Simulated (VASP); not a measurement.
# In2Ga3As3 (P3m1) in VASP: further runs

The runs below take In2Ga3As3 through single point, with PBE.

Everything below comes from runs of VASP 6.6.1. Logs are shortened: lines on timing, memory, paths and dates and some standing lists are left out, and cuts for length are marked.

### 1 The cell of the first run

Symmetry: P3m1, No. 156, trigonal system. Conventional cell: a = 3.996 Å, b = 3.996 Å, c = 15.033 Å, α = 90.00°, β = 90.00°, γ = 120.00°. In (site symmetry 3m) has 3 Ga at 3.21 Å and 1 As at 3.24 Å and 9 In at 3.27 to 4.00 Å within 4.2 Å. Within 3.6 Å of In (site symmetry 3m) lie 1 As at 2.76 Å and 3 In at 3.27 Å. Ga (site symmetry 3m) has 4 As at 2.46 to 2.51 Å within 3.2 Å. Ga (site symmetry 3m) has 3 As at 2.52 Å and 3 In at 3.21 Å within 3.3 Å. Ga (site symmetry 3m) has 4 As at 2.46 to 2.50 Å within 3.3 Å. Within 3.3 Å of As (site symmetry 3m) lie 4 Ga at 2.51 to 2.52 Å and 1 In at 3.24 Å. As (site symmetry 3m) has 4 Ga at 2.46 to 2.50 Å within 3.2 Å. Within 3.3 Å of As (site symmetry 3m) lie 3 Ga at 2.46 Å and 1 In at 2.76 Å.

### 2 Single point, PBE

INCAR

```
SYSTEM = In2Ga3As3
ALGO = Fast
EDIFF = 1E-6
ENCUT = 520
GGA = PE
ISIF = 2
ISMEAR = 0
LASPH = .True.
LCHARG = .True.
LELF = .True.
LREAL = .False.
LVHAR = .True.
LWAVE = .False.
NBANDS = 50
NELM = 100
PREC = Accurate
SIGMA = 0.1
```

KPOINTS

```
k-points
0
Gamma
  12 12 2
  0 0 0
```

POSCAR

```
In2Ga3As3
1.0
    3.9961396831      0.0000000000      0.0000000000
   -1.9980698416      3.4607584826      0.0000000000
    0.0000000000      0.0000000000     15.0327055186
In Ga As
2 3 3
Direct
    0.3333333333      0.6666666667      0.8752686619
    0.0000000000      0.0000000000      0.7210212222
    0.3333333333      0.6666666667      0.2574552540
    0.0000000000      0.0000000000      0.0233205972
    0.6666666667      0.3333333333      0.4799136427
    0.3333333333      0.6666666667      0.0905972162
    0.6666666667      0.3333333333      0.3139283256
    0.0000000000      0.0000000000      0.5374950802
```

Potentials or basis: VASP PAW PBE potentials, release 64 (In_d, Ga_d, As).

The run is started by

```
$ cat potpaw_PBE.64/In_d/POTCAR potpaw_PBE.64/Ga_d/POTCAR potpaw_PBE.64/As/POTCAR > POTCAR
$ mpirun -np 1 vasp_std > vasp.out
```

OUTCAR:

```text
SYSTEM = In2Ga3As3
   EDIFF = 1E-6
   ENCUT = 520
   GGA = PE
   ISIF = 2
   ISMEAR = 0
   LASPH = .True.
   LREAL = .False.
   NELM = 100
   PREC = Accurate

 ion  position               nearest neighbor table
   1  0.333  0.667  0.875-   4 3.21   4 3.21   4 3.21   6 3.24   2 3.27   2 3.27   2 3.27
   2  0.000  0.000  0.721-   8 2.76   1 3.27   1 3.27   1 3.27
   3  0.333  0.667  0.257-   7 2.46   7 2.46   7 2.46   6 2.51
   4  0.000  0.000  0.023-   6 2.52   6 2.52   6 2.52   1 3.21   1 3.21   1 3.21
   5  0.667  0.333  0.480-   8 2.46   8 2.46   8 2.46   7 2.50
   6  0.333  0.667  0.091-   3 2.51   4 2.52   4 2.52   4 2.52   1 3.24
   7  0.667  0.333  0.314-   3 2.46   3 2.46   3 2.46   5 2.50
   8  0.000  0.000  0.537-   5 2.46   5 2.46   5 2.46   2 2.76

  LATTYP: Found a hexagonal cell.
 ALAT       =     3.9961396831
 C/A-ratio  =     3.7618068213

  Lattice vectors:

 A1 = (   3.9961396831,   0.0000000000,   0.0000000000)
 A2 = (  -1.9980698416,   3.4607584826,   0.0000000000)
 A3 = (   0.0000000000,   0.0000000000,  15.0327055186)

Analysis of symmetry for initial positions (statically):
=====================================================================
 Subroutine PRICEL returns:
 Original cell was already a primitive cell.

 Routine SETGRP: Setting up the symmetry group for a
 hexagonal supercell.

 Subroutine GETGRP returns: Found  6 space group operations
 (whereof  6 operations were pure point group operations)
 out of a pool of 24 trial point group operations.

The static configuration has the point symmetry C_3v.

Analysis of symmetry for dynamics (positions and initial velocities):
=====================================================================
 Subroutine PRICEL returns:
 Original cell was already a primitive cell.

 Routine SETGRP: Setting up the symmetry group for a
 hexagonal supercell.

 Subroutine GETGRP returns: Found  6 space group operations
 (whereof  6 operations were pure point group operations)
 out of a pool of 24 trial point group operations.

The dynamic configuration has the point symmetry C_3v.

 Subroutine INISYM returns: Found  6 space group operations
 (whereof  6 operations are pure point group operations),
 and found     1 'primitive' translations

----------------------------------------------------------------------------------------

                                     Primitive cell

  volume of cell :     207.8974

  direct lattice vectors                    reciprocal lattice vectors
     3.996139683  0.000000000  0.000000000     0.250241503  0.144476999  0.000000000
    -1.998069842  3.460758483  0.000000000     0.000000000  0.288953998  0.000000000
     0.000000000  0.000000000 15.032705519     0.000000000  0.000000000  0.066521625

  length of vectors
     3.996139683  3.996139683 15.032705519     0.288953998  0.288953998  0.066521625

  position of ions in fractional coordinates (direct lattice)
     0.333333333  0.666666667  0.875268662
     0.000000000  0.000000000  0.721021222
     0.333333333  0.666666667  0.257455254
     0.000000000  0.000000000  0.023320597
     0.666666667  0.333333333  0.479913643
     0.333333333  0.666666667  0.090597216
     0.666666667  0.333333333  0.313928326
     0.000000000  0.000000000  0.537495080

  ion indices of the primitive-cell ions
   primitive index   ion index
                 1           1
                 2           2
                 3           3
                 4           4
                 5           5
                 6           6
                 7           7
                 8           8

----------------------------------------------------------------------------------------

 KPOINTS: k-points

Automatic generation of k-mesh.
 Grid dimensions read from file:
 generate k-points for:   12   12    2

 Generating k-lattice:

  Cartesian coordinates                     Fractional coordinates (reciprocal lattice)
     0.020853459  0.012039750  0.000000000     0.083333333 -0.000000000  0.000000000
     0.000000000  0.024079500  0.000000000     0.000000000  0.083333333  0.000000000
     0.000000000  0.000000000  0.033260813     0.000000000  0.000000000  0.500000000

  Length of vectors
     0.024079500  0.024079500  0.033260813

  Shift w.r.t. Gamma in fractional coordinates (k-lattice)
     0.000000000  0.000000000  0.000000000

 Subroutine IBZKPT returns following result:
 ===========================================

 Found     38 irreducible k-points:

 Following reciprocal coordinates:
            Coordinates               Weight
  0.000000  0.000000  0.000000      1.000000
  0.083333 -0.000000  0.000000      6.000000
  0.166667 -0.000000  0.000000      6.000000
  0.250000  0.000000  0.000000      6.000000
  0.333333 -0.000000  0.000000      6.000000
  0.416667  0.000000  0.000000      6.000000
[... 16 lines left out ...]
  0.250000  0.000000  0.500000      6.000000
  0.333333 -0.000000  0.500000      6.000000
 [... further k-points ...]
   k-points           NKPTS =     38   k-points in BZ     NKDIM =     38   number of bands    NBANDS=     50
   number of dos      NEDOS =    301   number of ions     NIONS =      8
   total plane-waves  NPLWV = 100800
   dimension x,y,z NGX =    30 NGY =   30 NGZ =  112
   dimension x,y,z NGXF=    60 NGYF=   60 NGZF=  224
   ions per type =               2   3   3
   NGX,Y,Z   is equivalent  to a cutoff of  12.48, 12.48, 12.39 a.u.
   NGXF,Y,Z  is equivalent  to a cutoff of  24.96, 24.96, 24.77 a.u.
 SYSTEM =  In2Ga3As3
   PREC   = accura    normal or accurate (medium, high low for compatibility)
   ISTART =      0    job   : 0-new  1-cont  2-samecut
   ICHARG =      2    charge: 1-file 2-atom 10-const
   ISPIN  =      1    spin polarized calculation?
   LNONCOLLINEAR =      F non collinear calculations
   LSORBIT =      F    spin-orbit coupling
   LASPH  =      T    aspherical Exc in radial PAW
   ENCUT  =  520.0 eV  38.22 Ry    6.18 a.u.   7.43  7.43 27.95*2*pi/ulx,y,z
   NELM   =    100;   NELMIN=  2; NELMDL= -5     # of ELM steps
   EDIFF  = 0.1E-05   stopping-criterion for ELM
   LREAL  =      F    real-space projection
   EDIFFG = 0.1E-04   stopping-criterion for IOM
   NSW    =      0    number of steps for IOM
   IBRION =     -1    ionic relax: 0-MD 1-quasi-New 2-CG
   NFREE  =      0    steps in history (QN), initial steepest desc. (CG)
   ISIF   =      2    stress and relaxation
   ISYM   =      2    0-nonsym 1-usesym 2-fastsym
   POTIM  = 0.5000    time-step for ionic-motion
   TEBEG  =    0.0;   TEEND  =   0.0 temperature during run
   PSTRESS=    0.0 pullay stress
   NELECT =      80.0000    total number of electrons
   NUPDOWN=      -1.0000    fix difference up-down
   EMIN   =  10.00;   EMAX   =-10.00  energy-range for DOS
   EFERMI =   0.00;   METHOD = LEGACY
   ISMEAR =     0;   SIGMA  =   0.10  broadening in eV -4-tet -1-fermi 0-gaus
   EFERMI_NEDOS =   21; number of points for ismear=-14 and -15
   IALGO  =     68    algorithm
   IMIX   =      4    mixing-type and parameters
     AMIX     =   0.40;   BMIX     =  1.00
     AMIX_MAG =   1.60;   BMIX_MAG =  1.00
  volume/ion in A,a.u.               =      25.99       175.37
  Fermi-wavevector in a.u.,A,eV,Ry     =   1.190753  2.250197 19.291611  1.417893
  Thomas-Fermi vector in A             =   2.326831
   LORBIT       =      0    0 simple, 1 ext, 2 COOP (PROOUT), +10 PAW based schemes
   GGA     = PE    functional components
   LHFCALC =     F    Hartree Fock is set to
   AEXX    =    0.0000 exact exchange contribution
   IVDW    =     0    specifies the selected vdW correction
   LEPSILON=     F    determine dielectric tensor
   LRPA    =     F    only Hartree local field effects (RPA)
 non-spin polarized calculation
 RMM-DIIS sequential band-by-band and
 Gauss-broadening in eV      SIGMA  =   0.10
  energy-cutoff  :      520.00
  volume of cell :      207.90
 maximum number of plane-waves:      5660
 NGX is ok and might be reduce to    30

 number of electron      79.9999963 magnetization

 Free energy of the ion-electron system (eV)
  ---------------------------------------------------
  ext. energy  EPLUGINS =         0.00000000
  ---------------------------------------------------
  free energy    TOTEN  =       -28.91486078 eV

  energy without entropy =      -28.90464744  energy(sigma->0) =      -28.90975411

 E-fermi :   4.0684     XC(G=0):  -9.3132

 val. band max:        4.0459252204   @ k =   0.4167   0.0833   0.0000
 cond. band min:       4.1493916697   @ k =   0.4167   0.0000   0.5000
 fundamental gap:      0.1034664493
 Fermi energy:         4.0683976440

 k-point     1 :       0.0000    0.0000    0.0000
  band No.  band energies     occupation
      1     -10.7606      2.00000
      2     -10.7079      2.00000
      3     -10.7079      2.00000
      4     -10.7015      2.00000
      5     -10.7008      2.00000
      6     -10.7008      2.00000
[... 42 lines left out ...]
     49       8.7899      0.00000
     50       8.8775      0.00000

 k-point     2 :       0.0833   -0.0000    0.0000
  band No.  band energies     occupation
      1     -10.7629      2.00000
      2     -10.7190      2.00000
      3     -10.7064      2.00000
      4     -10.7020      2.00000
      5     -10.6990      2.00000
      6     -10.6931      2.00000
[... 42 lines left out ...]
     49       8.7289      0.00000
     50       9.0448      0.00000

 k-point     3 :       0.1667   -0.0000    0.0000
  band No.  band energies     occupation
      1     -10.7698      2.00000
      2     -10.7362      2.00000
      3     -10.7027      2.00000
      4     -10.7020      2.00000
      5     -10.6946      2.00000
      6     -10.6859      2.00000
[... 1102 lines left out ...]
     49       9.3179      0.00000
     50       9.4185      0.00000

 k-point    24 :       0.3333   -0.0000    0.5000
  band No.  band energies     occupation
      1     -10.7908      2.00000
      2     -10.7712      2.00000
      3     -10.6992      2.00000
      4     -10.6972      2.00000
      5     -10.6950      2.00000
      6     -10.6860      2.00000
[... 42 lines left out ...]
     49       8.8581      0.00000
     50       9.2636      0.00000

 [... further k-points ...]

------------------------ aborting loop because EDIFF is reached ----------------------------------------

  FORCE on cell =-STRESS in cart. coord.  units (eV):
  Direction    XX          YY          ZZ          XY          YZ          ZX
  --------------------------------------------------------------------------------------
  -------------------------------------------------------------------------------------
  Total        0.1811250      0.1811250      0.1811730     -0.0000000      0.0000000     -0.0000000
  in kB        1.3958537      1.3958537      1.3962238     -0.0000000      0.0000000     -0.0000000
  external PRESSURE =       1.3959771 kB  Pullay stress =       0.0000000 kB

 VOLUME and BASIS-vectors are now :
 -----------------------------------------------------------------------------
  energy-cutoff  :      520.00
  volume of cell :      207.90
      direct lattice vectors                 reciprocal lattice vectors
     3.996139683  0.000000000  0.000000000     0.250241503  0.144476999  0.000000000
    -1.998069842  3.460758483  0.000000000     0.000000000  0.288953998  0.000000000
     0.000000000  0.000000000 15.032705519     0.000000000  0.000000000  0.066521625

 POSITION                                       TOTAL-FORCE (eV/Angst)
 -----------------------------------------------------------------------------------
     -0.00000      2.30717     13.15766        -0.000000      0.000000     -0.007482
      0.00000      0.00000     10.83890        -0.000000      0.000000      0.003963
     -0.00000      2.30717      3.87025         0.000000     -0.000000     -0.005017
      0.00000      0.00000      0.35057        -0.000000      0.000000     -0.012676
      1.99807      1.15359      7.21440        -0.000000      0.000000     -0.005526
     -0.00000      2.30717      1.36192        -0.000000      0.000000      0.005466
      1.99807      1.15359      4.71919        -0.000000      0.000000      0.005992
      0.00000      0.00000      8.08001        -0.000000     -0.000000      0.015280
 -----------------------------------------------------------------------------------
    total drift:                                0.000005     -0.000002      0.000224

  FREE ENERGIE OF THE ION-ELECTRON SYSTEM (eV)
  ---------------------------------------------------
  free  energy   TOTEN  =       -28.9148607765 eV

  energy  without entropy=      -28.9046474401  energy(sigma->0) =      -28.90975411
```

Wall time 6.7 min (1 thread of Intel Xeon 6975P-C (Granite Rapids), shared host); peak memory 0.53 GiB.

Results:

- Free energy: -28.9149 eV
- Pressure: 0.1 GPa
- Largest force: 0.015 eV/Å
- Band gap on the k mesh: zero (bands 40 and 41 overlap by 1.79 eV)

Forces on the atoms (eV/Å):
```
In   0.000  0.000 -0.007
In   0.000  0.000  0.004
Ga   0.000  0.000 -0.005
Ga   0.000  0.000 -0.013
Ga   0.000  0.000 -0.006
As   0.000  0.000  0.005
As   0.000  0.000  0.006
As   0.000  0.000  0.015
```

Caveat: spin-orbit coupling is left out, which moves the levels of the heavy elements.

[end of part 1 of 2]

The gap in the log of VASP goes by the Fermi energy; the results here count the filled bands.